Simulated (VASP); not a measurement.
# Tl (P6_3/mmc) in VASP: notebook

The runs below take Tl through single point, with r2SCAN.

All numbers are computed with VASP 6.6.1; they aren't measurements. Logs are shortened: lines on timing, memory, paths and dates and some standing lists are left out, and cuts for length are marked.

## 1. The cell of the first run

The structure is hexagonal, space group P6_3/mmc (No. 194). The conventional cell has a = 3.539 Å, b = 3.539 Å, c = 5.562 Å, α = 90.00°, β = 90.00°, γ = 120.00°. Within 4.5 Å of Tl (site symmetry -6m2) lie 12 Tl at 3.45 to 3.54 Å.

## 2. Single point, r2SCAN

POSCAR

```
Tl
1.0
    3.5390101918      0.0000000000      0.0000000000
   -1.7695050959      3.0648727304      0.0000000000
    0.0000000000      0.0000000000      5.5624920705
Tl
2
Direct
    0.3333333333      0.6666666667      0.2500000000
    0.6666666667      0.3333333333      0.7500000000
```

INCAR.step1

```
PREC     = Accurate       # precision mode
ENCUT    = 520            # plane-wave cutoff, eV
ISMEAR   = -1             # smearing method
SIGMA    = 0.03           # smearing width, eV
LREAL    = F              # projectors in reciprocal space
LASPH    = T              # aspherical terms in the spheres
NELM     = 80             # most SCF steps
NBANDS   = 20             # bands
GGA      = PE             # functional
ALGO     = Normal         # electronic algorithm
EDIFF    = 1E-4           # SCF threshold, eV
LWAVE    = T              # write WAVECAR
LCHARG   = F              # write CHGCAR
```

INCAR.step2

```
PREC     = Accurate       # precision mode
ENCUT    = 520            # plane-wave cutoff, eV
EDIFF    = 1E-6           # SCF threshold, eV
ISMEAR   = -1             # smearing method
SIGMA    = 0.03           # smearing width, eV
LREAL    = F              # projectors in reciprocal space
LASPH    = T              # aspherical terms in the spheres
NELM     = 80             # most SCF steps
ALGO     = Normal         # electronic algorithm
ISIF     = 2              # what is computed and relaxed
LWAVE    = F              # write WAVECAR
LCHARG   = F              # write CHGCAR
METAGGA  = R2SCAN         # meta-GGA
LMIXTAU  = T            
NBANDS   = 20             # bands
ISTART   = 1
```

KPOINTS

```
Automatic mesh
0
Gamma
  10 10 6
```

Potentials or basis: VASP PAW PBE potentials, release 64 (Tl_d).

Launch:

```bash
cat potpaw_PBE.64/Tl_d/POTCAR > POTCAR
cp INCAR.step1 INCAR
mpirun -np 1 vasp_std > vasp.out
cp INCAR.step2 INCAR
mpirun -np 1 vasp_std > vasp.out
```

OUTCAR:

```text
PREC = Accurate
   ENCUT = 520
   EDIFF = 1E-6
   ISMEAR = -1
   LREAL = F
   LASPH = T
   NELM = 80
   ISIF = 2
   METAGGA = R2SCAN
   ISTART = 1

 ion  position               nearest neighbor table
   1  0.333  0.667  0.250-   2 3.45   2 3.45   2 3.45   2 3.45   2 3.45   2 3.45
   2  0.667  0.333  0.750-   1 3.45   1 3.45   1 3.45   1 3.45   1 3.45   1 3.45

  LATTYP: Found a hexagonal cell.
 ALAT       =     3.5390101918
 C/A-ratio  =     1.5717649199

  Lattice vectors:

 A1 = (   3.5390101918,   0.0000000000,   0.0000000000)
 A2 = (  -1.7695050959,   3.0648727304,   0.0000000000)
 A3 = (   0.0000000000,   0.0000000000,   5.5624920705)

Analysis of symmetry for initial positions (statically):
=====================================================================
 Subroutine PRICEL returns:
 Original cell was already a primitive cell.

 Routine SETGRP: Setting up the symmetry group for a
 hexagonal supercell.

 Subroutine GETGRP returns: Found 24 space group operations
 (whereof 12 operations were pure point group operations)
 out of a pool of 24 trial point group operations.

The static configuration has the point symmetry D_3d.
 The point group associated with its full space group is D_6h.

Analysis of symmetry for dynamics (positions and initial velocities):
=====================================================================
 Subroutine PRICEL returns:
 Original cell was already a primitive cell.

 Routine SETGRP: Setting up the symmetry group for a
 hexagonal supercell.

 Subroutine GETGRP returns: Found 24 space group operations
 (whereof 12 operations were pure point group operations)
 out of a pool of 24 trial point group operations.

The dynamic configuration has the point symmetry D_3d.
 The point group associated with its full space group is D_6h.

 Subroutine INISYM returns: Found 24 space group operations
 (whereof 12 operations are pure point group operations),
 and found     1 'primitive' translations

----------------------------------------------------------------------------------------

                                     Primitive cell

  volume of cell :      60.3342

  direct lattice vectors                    reciprocal lattice vectors
     3.539010192  0.000000000  0.000000000     0.282564883  0.163138911  0.000000000
    -1.769505096  3.064872730  0.000000000     0.000000000  0.326277822  0.000000000
     0.000000000  0.000000000  5.562492071     0.000000000  0.000000000  0.179775537

  length of vectors
     3.539010192  3.539010192  5.562492071     0.326277822  0.326277822  0.179775537

  position of ions in fractional coordinates (direct lattice)
     0.333333333  0.666666667  0.250000000
     0.666666667  0.333333333  0.750000000

  ion indices of the primitive-cell ions
   primitive index   ion index
                 1           1
                 2           2

----------------------------------------------------------------------------------------

 KPOINTS: Automatic mesh

Automatic generation of k-mesh.
 Grid dimensions read from file:
 generate k-points for:   10   10    6

 Generating k-lattice:

  Cartesian coordinates                     Fractional coordinates (reciprocal lattice)
     0.028256488  0.016313891  0.000000000     0.100000000 -0.000000000  0.000000000
     0.000000000  0.032627782  0.000000000     0.000000000  0.100000000  0.000000000
     0.000000000  0.000000000  0.029962590     0.000000000  0.000000000  0.166666667

  Length of vectors
     0.032627782  0.032627782  0.029962590

  Shift w.r.t. Gamma in fractional coordinates (k-lattice)
     0.000000000  0.000000000  0.000000000

 Subroutine IBZKPT returns following result:
 ===========================================

 Found     56 irreducible k-points:

 Following reciprocal coordinates:
            Coordinates               Weight
  0.000000  0.000000  0.000000      1.000000
  0.100000 -0.000000  0.000000      6.000000
  0.200000 -0.000000  0.000000      6.000000
  0.300000  0.000000  0.000000      6.000000
  0.400000  0.000000  0.000000      6.000000
  0.500000  0.000000  0.000000      3.000000
[... 16 lines left out ...]
  0.300000  0.100000  0.166667     24.000000
  0.400000  0.100000  0.166667     24.000000
 [... further k-points ...]
   k-points           NKPTS =     56   k-points in BZ     NKDIM =     56   number of bands    NBANDS=     20
   number of dos      NEDOS =    301   number of ions     NIONS =      2
   total plane-waves  NPLWV =  32928
   dimension x,y,z NGX =    28 NGY =   28 NGZ =   42
   dimension x,y,z NGXF=    56 NGYF=   56 NGZF=   84
   ions per type =               2
   NGX,Y,Z   is equivalent  to a cutoff of  13.15, 13.15, 12.55 a.u.
   NGXF,Y,Z  is equivalent  to a cutoff of  26.31, 26.31, 25.11 a.u.
 SYSTEM =  unknown system
   PREC   = accura    normal or accurate (medium, high low for compatibility)
   ISTART =      1    job   : 0-new  1-cont  2-samecut
   ICHARG =      0    charge: 1-file 2-atom 10-const
   ISPIN  =      1    spin polarized calculation?
   LNONCOLLINEAR =      F non collinear calculations
   LSORBIT =      F    spin-orbit coupling
   LASPH  =      T    aspherical Exc in radial PAW
   ENCUT  =  520.0 eV  38.22 Ry    6.18 a.u.   6.58  6.58 10.34*2*pi/ulx,y,z
   NELM   =     80;   NELMIN=  2; NELMDL=  0     # of ELM steps
   EDIFF  = 0.1E-05   stopping-criterion for ELM
   LREAL  =      F    real-space projection
   EDIFFG = 0.1E-04   stopping-criterion for IOM
   NSW    =      0    number of steps for IOM
   IBRION =     -1    ionic relax: 0-MD 1-quasi-New 2-CG
   NFREE  =      0    steps in history (QN), initial steepest desc. (CG)
   ISIF   =      2    stress and relaxation
   ISYM   =      2    0-nonsym 1-usesym 2-fastsym
   POTIM  = 0.5000    time-step for ionic-motion
   TEBEG  =    0.0;   TEEND  =   0.0 temperature during run
   PSTRESS=    0.0 pullay stress
   NELECT =      26.0000    total number of electrons
   NUPDOWN=      -1.0000    fix difference up-down
   EMIN   =  10.00;   EMAX   =-10.00  energy-range for DOS
   EFERMI =   0.00;   METHOD = LEGACY
   ISMEAR =    -1;   SIGMA  =   0.03  broadening in eV -4-tet -1-fermi 0-gaus
   EFERMI_NEDOS =   21; number of points for ismear=-14 and -15
   IALGO  =     38    algorithm
   IMIX   =      4    mixing-type and parameters
     AMIX     =   0.40;   BMIX     =  1.00
     AMIX_MAG =   1.60;   BMIX_MAG =  1.00
  volume/ion in A,a.u.               =      30.17       203.58
  Fermi-wavevector in a.u.,A,eV,Ry     =   1.236549  2.336739 20.804041  1.529054
  Thomas-Fermi vector in A             =   2.371153
   LORBIT       =      0    0 simple, 1 ext, 2 COOP (PROOUT), +10 PAW based schemes
   METAGGA = R2SCAN    functional components
   LHFCALC =     F    Hartree Fock is set to
   AEXX    =    0.0000 exact exchange contribution
   IVDW    =     0    specifies the selected vdW correction
   LEPSILON=     F    determine dielectric tensor
   LRPA    =     F    only Hartree local field effects (RPA)
 non-spin polarized calculation
  energy-cutoff  :      520.00
  volume of cell :       60.33
 maximum number of plane-waves:      1665
 NGX is ok and might be reduce to    28

 number of electron      26.0000004 magnetization

 Free energy of the ion-electron system (eV)
  ---------------------------------------------------
  ext. energy  EPLUGINS =         0.00000000
  ---------------------------------------------------
  free energy    TOTEN  =      -106.35696606 eV

  energy without entropy =     -106.35182735  energy(sigma->0) =     -106.35439670

 E-fermi :   6.0744     XC(G=0): -10.5251

 val. band max:        6.0718401674   @ k =   0.3000   0.1000   0.0000
 cond. band min:       6.0885716158   @ k =   0.3000   0.1000   0.5000
 fundamental gap:      0.0167314484
 Fermi energy:         6.0743523851

 k-point     1 :       0.0000    0.0000    0.0000
  band No.  band energies     occupation
      1      -6.2667      2.00000
      2      -6.0723      2.00000
      3      -6.0723      2.00000
      4      -6.0670      2.00000
      5      -6.0226      2.00000
      6      -6.0226      2.00000
[... 12 lines left out ...]
     19      16.9097      0.00000
     20      17.1380      0.00000

 k-point     2 :       0.1000   -0.0000    0.0000
  band No.  band energies     occupation
      1      -6.2435      2.00000
      2      -6.1143      2.00000
      3      -6.0355      2.00000
      4      -6.0257      2.00000
      5      -6.0106      2.00000
      6      -6.0033      2.00000
[... 12 lines left out ...]
     19      16.9718      0.00000
     20      17.8418      0.00000

 k-point     3 :       0.2000   -0.0000    0.0000
  band No.  band energies     occupation
      1      -6.2522      2.00000
      2      -6.1106      2.00000
      3      -6.0630      2.00000
      4      -6.0419      2.00000
      5      -6.0241      2.00000
      6      -5.9383      2.00000
[... 12 lines left out ...]
     19      15.8108      0.00000
     20      17.8264      0.00000

 k-point     4 :       0.3000    0.0000    0.0000
  band No.  band energies     occupation
      1      -6.3166      2.00000
      2      -6.1489      2.00000
      3      -6.1233      2.00000
      4      -6.0882      2.00000
      5      -5.9692      2.00000
      6      -5.8362      2.00000
[... 12 lines left out ...]
     19      15.0029      0.00000
     20      16.8877      0.00000

 k-point     5 :       0.4000    0.0000    0.0000
  band No.  band energies     occupation
      1      -6.3718      2.00000
      2      -6.2250      2.00000
      3      -6.1571      2.00000
      4      -6.1229      2.00000
      5      -5.9136      2.00000
      6      -5.8821      2.00000
[... 12 lines left out ...]
     19      14.3883      0.00000
     20      16.3160      0.00000

 k-point     6 :       0.5000    0.0000    0.0000
  band No.  band energies     occupation
      1      -6.3927      2.00000
      2      -6.2549      2.00000
      3      -6.1717      2.00000
      4      -6.1356      2.00000
      5      -5.8974      2.00000
      6      -5.8932      2.00000
[... 12 lines left out ...]
     19      14.2606      0.00000
     20      16.1241      0.00000

 k-point     7 :       0.1000    0.1000    0.0000
  band No.  band energies     occupation
      1      -6.2156      2.00000
      2      -6.1505      2.00000
      3      -6.0423      2.00000
      4      -6.0309      2.00000
      5      -6.0111      2.00000
      6      -5.9713      2.00000
[... 12 lines left out ...]
     19      16.7480      0.00000
     20      17.7074      0.00000
[... 277 lines left out ...]
 k-point    20 :       0.5000    0.0000    0.1667
  band No.  band energies     occupation
      1      -6.3720      2.00000
      2      -6.2997      2.00000
      3      -6.1466      2.00000
      4      -6.1035      2.00000
      5      -5.9926      2.00000
      6      -5.8494      2.00000
[... 12 lines left out ...]
     19      14.3665      0.00000
     20      15.6625      0.00000

 k-point    21 :       0.1000    0.1000    0.1667
  band No.  band energies     occupation
      1      -6.2087      2.00000
      2      -6.1416      2.00000
      3      -6.0796      2.00000
      4      -6.0413      2.00000
      5      -6.0247      2.00000
      6      -5.9647      2.00000
[... 12 lines left out ...]
     19      16.6699      0.00000
     20      17.2425      0.00000

 k-point    22 :       0.2000    0.1000    0.1667
  band No.  band energies     occupation
      1      -6.2398      2.00000
      2      -6.1534      2.00000
      3      -6.1096      2.00000
      4      -6.0665      2.00000
      5      -6.0000      2.00000
      6      -5.8881      2.00000
[... 12 lines left out ...]
     19      16.3219      0.00000
     20      16.9947      0.00000

 k-point    23 :       0.3000    0.1000    0.1667
  band No.  band energies     occupation
      1      -6.2956      2.00000
      2      -6.2268      2.00000
      3      -6.1064      2.00000
      4      -6.1004      2.00000
      5      -5.9643      2.00000
      6      -5.8945      2.00000
[... 12 lines left out ...]
     19      15.8720      0.00000
     20      16.2121      0.00000

 k-point    24 :       0.4000    0.1000    0.1667
  band No.  band energies     occupation
      1      -6.3276      2.00000
      2      -6.2839      2.00000
      3      -6.1226      2.00000
      4      -6.1016      2.00000
      5      -5.9923      2.00000
      6      -5.8559      2.00000
[... 12 lines left out ...]
     19      15.6389      0.00000
     20      15.8217      0.00000

 [... further k-points ...]

------------------------ aborting loop because EDIFF is reached ----------------------------------------

  FORCE on cell =-STRESS in cart. coord.  units (eV):
  Direction    XX          YY          ZZ          XY          YZ          ZX
  --------------------------------------------------------------------------------------
  -------------------------------------------------------------------------------------
  Total       -0.1542675     -0.1542675      0.1827456      0.0000000     -0.0000000      0.0000000
  in kB       -4.0965796     -4.0965796      4.8528170      0.0000000     -0.0000000      0.0000000
  external PRESSURE =      -1.1134474 kB  Pullay stress =       0.0000000 kB

 VOLUME and BASIS-vectors are now :
 -----------------------------------------------------------------------------
  energy-cutoff  :      520.00
  volume of cell :       60.33
      direct lattice vectors                 reciprocal lattice vectors
     3.539010192  0.000000000  0.000000000     0.282564883  0.163138911  0.000000000
    -1.769505096  3.064872730  0.000000000     0.000000000  0.326277822  0.000000000
     0.000000000  0.000000000  5.562492071     0.000000000  0.000000000  0.179775537

 POSITION                                       TOTAL-FORCE (eV/Angst)
 -----------------------------------------------------------------------------------
     -0.00000      2.04325      1.39062         0.000000      0.000000      0.000000
      1.76951      1.02162      4.17187        -0.000000     -0.000000      0.000000
 -----------------------------------------------------------------------------------
    total drift:                               -0.000000      0.000000     -0.000000

  FREE ENERGIE OF THE ION-ELECTRON SYSTEM (eV)
  ---------------------------------------------------
  free  energy   TOTEN  =      -106.3569660575 eV

  energy  without entropy=     -106.3518273466  energy(sigma->0) =     -106.35439670
```

Wall time 3.5 min (1 thread of Intel Xeon 8481C, shared host); peak memory 0.22 GiB.

Results:

| Quantity | Value |
| --- | --- |
| Free energy | -106.3570 eV |
| Pressure | -0.1 GPa |
| Band gap on the k mesh | zero (bands 13 and 14 overlap by 5.74 eV) |

Levels at points of the mesh, in eV from the Fermi level:
| k point | band 9 | band 10 | band 11 | band 12 | band 13 | band 14 | band 15 | band 16 | band 17 | band 18 |
| --- | --- | --- | --- | --- | --- | --- | --- | --- | --- | --- |
| (0.00, 0.00, 0.00) | -11.73 | -11.73 | -10.17 | -5.31 | -2.70 | 7.57 | 7.57 | 9.65 | 9.65 | 10.60 |
| (0.50, 0.00, 0.00) | -11.71 | -11.68 | -6.17 | -4.96 | -0.77 | 0.60 | 1.32 | 3.68 | 3.85 | 8.04 |
| (0.00, 0.00, 0.50) | -11.83 | -11.83 | -8.73 | -8.73 | 3.47 | 3.47 | 8.56 | 8.56 | 8.56 | 8.56 |
| (0.50, 0.00, 0.50) | -11.71 | -11.71 | -5.13 | -5.13 | -2.21 | -2.21 | 5.36 | 5.36 | 6.10 | 6.10 |

Caveat: the PAW data sets were made with another functional, which shifts forces and pressure a little; spin-orbit coupling is left out, which moves the levels of the heavy elements.

## 3. Single point, r2SCAN

POSCAR is that of step 2.

INCAR.step1

```
SYSTEM = Tl
PREC = Accurate
ENCUT = 520
ISMEAR = -1
SIGMA = 0.1
LREAL = .False.
LASPH = .True.
NELM = 80
NBANDS = 20
GGA = PE
ALGO = Normal
EDIFF = 1E-4
LWAVE = .True.
LCHARG = .False.
```

INCAR.step2

```
SYSTEM = Tl
PREC = Accurate
ENCUT = 520
EDIFF = 1E-6
ISMEAR = -1
SIGMA = 0.1
LREAL = .False.
LASPH = .True.
NELM = 80
ALGO = Normal
ISIF = 2
LWAVE = .False.
LCHARG = .False.
METAGGA = R2SCAN
LMIXTAU = .True.
NBANDS = 20
ISTART = 1
```

KPOINTS

```
Automatic mesh
0
Gamma
  10 10 6
  0 0 0
```

Potentials or basis: VASP PAW PBE potentials, release 64 (Tl_d).

Launch:

```bash
cat potpaw_PBE.64/Tl_d/POTCAR > POTCAR
cp INCAR.step1 INCAR
mpirun -np 1 vasp_std > vasp.out
cp INCAR.step2 INCAR
mpirun -np 1 vasp_std > vasp.out
```

It took 2.3 min on 1 thread of Intel Xeon 8481C, shared host; peak memory 0.22 GiB.

It converged, with:

| Property | Result |
| --- | --- |
| Free energy | -106.3739 eV |
| Pressure | 0.0 GPa |
| Band gap on the k mesh | zero (bands 13 and 14 overlap by 5.74 eV) |

Stress tensor (GPa, compression positive):
```
-0.21  0.00  0.00
 0.00 -0.21  0.00
 0.00  0.00  0.28
```

Levels at points of the mesh, in eV from the Fermi level:
| k point | band 9 | band 10 | band 11 | band 12 | band 13 | band 14 | band 15 | band 16 | band 17 | band 18 |
| --- | --- | --- | --- | --- | --- | --- | --- | --- | --- | --- |
| (0.00, 0.00, 0.00) | -11.71 | -11.71 | -10.15 | -5.29 | -2.68 | 7.59 | 7.59 | 9.67 | 9.67 | 10.62 |
| (0.50, 0.00, 0.00) | -11.69 | -11.66 | -6.15 | -4.94 | -0.75 | 0.62 | 1.34 | 3.70 | 3.87 | 8.06 |
| (0.00, 0.00, 0.50) | -11.81 | -11.81 | -8.71 | -8.71 | 3.49 | 3.49 | 8.58 | 8.58 | 8.58 | 8.58 |
| (0.50, 0.00, 0.50) | -11.70 | -11.70 | -5.11 | -5.11 | -2.19 | -2.19 | 5.38 | 5.38 | 6.12 | 6.12 |

Caveat: the PAW data sets were made with another functional, which shifts forces and pressure a little; spin-orbit coupling is left out, which moves the levels of the heavy elements.

(Part 1 of 2 ends here.)

The gap in the log of VASP goes by the Fermi energy; the results here count the filled bands.